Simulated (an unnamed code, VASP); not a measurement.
# Two plane-wave programs on SiC3

The input INCAR:

```
SYSTEM = SiC3
ALGO = Normal
EDIFF = 1E-7
EDIFFG = -0.04
ENCUT = 600
GGA = PE
IBRION = 2
ISIF = 3
ISMEAR = 0
LASPH = .TRUE.
LCHARG = .FALSE.
LREAL = .FALSE.
LWAVE = .FALSE.
NELM = 80
NSW = 90
PREC = Accurate
SIGMA = 0.1
```

Contents of KPOINTS:

```
k-points
0
G
  6 6 2
  0 0 0
```

POSCAR

```
SiC3
1.0
    2.6566235900      0.0000000000      0.0000000000
   -1.3283118000      2.3007035200      0.0000000000
    0.0000000000      0.0000000000      8.7757671300
Si C
1 3
Direct
    0.6666666700      0.3333333300      0.5000000000
    0.3333333300      0.6666666700      0.7500000000
    0.3333333300      0.6666666700      0.2500000000
    0.6666666700      0.3333333300      0.0000000000
```

Input for the unnamed code:

```yaml
crystal:
  lattice:
    - [2.65662359, 0.0, 0.0]
    - [-1.3283118, 2.30070352, 0.0]
    - [0.0, 0.0, 8.77576713]
  atoms:
    - { symbol: Si, position: [0.66666667, 0.33333333, 0.5] }
    - { symbol: C, position: [0.33333333, 0.66666667, 0.75] }
    - { symbol: C, position: [0.33333333, 0.66666667, 0.25] }
    - { symbol: C, position: [0.66666667, 0.33333333, 0.0] }
basis:
  ecutwfc: 420
kpoints:
  mp_grid: { grid: [6, 6, 2] }
hamiltonian:
  xc: pbe
scf:
  occupations: { method: gaussian, width: 0.1 }
  lower_state_search: "off"
output:
  forces: true
  stress: true
  eigenvalues: true
relax:
  adjacent_minimum: "off"
  f_tol: 0.04
  max_steps: 70
  cell: { stress_tol: 0.4 }
```

Alike in both runs: task relaxation of cell and atoms; functional PBE; k mesh 6 × 6 × 2; occupations gaussian, width 0.1 eV; no spin polarisation.

```csv
,VASP,unnamed code
version,VASP 6.6.1,unnamed code
potentials or method,"VASP PAW PBE potentials, release 64 (Si, C), cutoff 600 eV","scalar-relativistic, plane waves, PAW"
valence electrons in the cell,16,16
```

|  | VASP | unnamed code | unnamed code less VASP |
| --- | --- | --- | --- |
| gap on the k mesh at the Fermi level, each at its own relaxed structure (eV) | none | none | - |
| relaxed volume (Å³/atom) | 7.57 | 8.99 | +1.418 |
| relaxed length of the cell vector where the two differ most in proportion (Å) | 4.699 | 6.556 | +1.8567 |

A gap of «none» marks a metal or a gap that the smearing closes. One of these differences is far larger than is usual between the two programs; its cause wasn't traced.

The k mesh is coarse, so the values compare programs but aren't converged. Noted on VASP's run: the volume moved by over 15 %.

Time and hardware:

- unnamed code: 21 s of wall time on 1 thread of an Intel Xeon at 2.7 GHz, started by `dft run input.yaml --threads 1 --pin off --max-ram 2560MiB --backend cpu --events-out ev --progress --plain --runs-dir out`.

Each run was timed once on a shared host, so it is rough. The unnamed code's time covers its whole relaxation, of 18 steps. The unnamed code was a development build. These times show the scale of the cost.
